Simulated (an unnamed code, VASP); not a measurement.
# ScAlN2: VASP beside the unnamed code

```
Sc Al N
1.0
     1.52908    0.88281    4.93639
    -1.52908    0.88281    4.93639
     0.00000   -1.76563    4.93639
Sc Al N
1 1 2
Direct
  0.00000 0.00000 0.00000
  0.50000 0.50000 0.50000
  0.24355 0.24355 0.24355
  0.75645 0.75645 0.75645
```

Alike in both runs: functional PBE; k mesh 5 × 5 × 5; occupations gaussian, width 0.15 eV; no spin polarisation.

The unnamed code relaxed the structure, and its values are those at the end. VASP's run is a single point on that final structure, the one shown.

|  | VASP | unnamed code |
| --- | --- | --- |
| version | VASP 6.6.1 | unnamed code |
| potentials or method | VASP PAW PBE potentials, release 64 (Sc_sv, Al, N_h) | scalar-relativistic, plane waves, PAW |
| plane-wave cutoff (eV) | 1330 | 420 |
| valence electrons in the cell | 24 | 24 |

The unnamed code gave:

```
gap on the k mesh at the Fermi level (eV) : 0.99
least direct gap on the mesh (eV)         : 2.63
pressure (GPa)                            : -0.4
rms of the force components (eV/Å)        : 0.000
```

Problem. Estimate VASP's values.

Solution. gap on the k mesh at the Fermi level (eV): 0.97; least direct gap on the mesh (eV): 2.62; pressure (GPa): 0.2; rms of the force components (eV/Å): 0.029.

With one functional, cell and mesh, what is left measures potentials, basis and numerics.

The k mesh is coarse, so the values compare programs but aren't converged.

Cost of the runs:

- unnamed code: 4.1 s of wall time on 1 thread of an Intel Xeon 6975P-C (Granite Rapids), started by `dft run input.yaml --threads 1 --pin off --max-ram 2560MiB --backend cpu --events-out ev --progress --plain --runs-dir out`.

Each run was timed once on a shared host, so it is rough. The unnamed code's time covers its whole relaxation, of 6 steps. The unnamed code was a development build.
